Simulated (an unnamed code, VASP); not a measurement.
# Two plane-wave programs on Mg2CdN2

```
Mg Cd N
1.0
     3.41077    0.00000    0.00000
    -1.70538    2.95381    0.00000
     0.00000    0.00000    6.22318
Mg Cd N
2 1 2
Cartesian
  1.7054 0.9846 0.9549
  0.0000 1.9692 5.2683
  0.0000 0.0000 3.1116
  1.7054 0.9846 4.8057
  0.0000 1.9692 1.4174
```

Change from the starting cell: strain -0.040 along x and y, +0.040 along z, atoms carried along.

Alike in both runs: task single point; functional LDA; k mesh 12 × 12 × 6; occupations gaussian, width 0.03 eV; no spin polarisation.

```csv
,VASP,unnamed code
version,VASP 6.6.1,unnamed code
potentials or method,"VASP PAW LDA potentials, release 64 (Mg, Cd, N)","scalar-relativistic, plane waves, PAW"
plane-wave cutoff (eV),520,420
valence electrons in the cell,26,50
```

```csv
,VASP,unnamed code,unnamed code less VASP
gap on the k mesh at the Fermi level (eV),0.39,0.38,-0.009
least direct gap on the mesh (eV),0.57,0.56,-0.011
pressure (GPa),-2.1,-1.8,+0.33
"traceless stress, the component that is largest in VASP (GPa)",-7.73,-7.46,+0.268
rms of the force components (eV/Å),0.082,0.105,+0.0236
```

LDA's correlation is that of Perdew and Zunger in VASP and of Perdew and Wang (1992) in the unnamed code. Atom by atom the forces differ by 0.024 eV/Å (rms over components). VASP's potentials hold 26 valence electrons a cell and the unnamed code's 50, so a difference there can come from the potentials and not from the codes.
